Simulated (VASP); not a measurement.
A run of VASP 6.6.1:

File INCAR:

```
ALGO = Normal
EDIFF = 1E-6
ENCUT = 400
GGA = CA
GGA_COMPAT = F
ISIF = 2
ISMEAR = 0
LASPH = T
LCHARG = T
LELF = T
LREAL = F
LVHAR = T
LWAVE = F
NBANDS = 38
NELM = 120
NELMDL = -8
PREC = Accurate
SIGMA = 0.15
```

Contents of KPOINTS:

```
k-points
0
Gamma
  3 4 1
```

Contents of POSCAR:

```
Al16H
1.0
    8.1000000000      0.0000000000      0.0000000000
    0.0000000000      5.7275650000      0.0000000000
    0.0000000000      0.0000000000     17.2956740000
Al H
16 1
Direct
    0.2500000000      0.2499999564      0.0578179260
    0.7500000000      0.2499999564      0.0578179260
    0.2500000000      0.7500000436      0.0578179260
    0.7500000000      0.7500000436      0.0578179260
    0.0000207407      0.0004157089      0.1254704500
    0.5000303704     -0.0003483156      0.1280001577
    0.0000153086      0.5001343503      0.1274406537
    0.5000366667      0.4998066369      0.1290050333
    0.2495216049      0.2500427319      0.2159571232
    0.7505976543      0.2500526838      0.2160100844
    0.2490775309      0.7493062060      0.2159974801
    0.7510445679      0.7492974763      0.2160520024
    0.0000909877     -0.0002355277      0.2833107863
    0.5000183951     -0.0003518074      0.2860600865
    0.0001313580      0.4977420597      0.2893251226
    0.5000111111      0.4997984309      0.2881261522
    0.0010561728      0.5046835784      0.3819207624
```

Potentials or basis: VASP PAW LDA potentials, release 64 (Al, H).

The run is started by

```console
$ cat potpaw_LDA.64/Al/POTCAR potpaw_LDA.64/H/POTCAR > POTCAR
$ mpirun -np 1 vasp_std > vasp.out
```

Hardware: 1 thread of Intel(R) Xeon(R) Processor (Emerald Rapids), on a shared host.

Task: How long does it take, and how much memory?

Result: Wall time 7.2 min on 1 thread of Intel(R) Xeon(R) Processor (Emerald Rapids) (shared host), peak memory 0.47 GiB. Counts: scf iterations 26, k points 7.
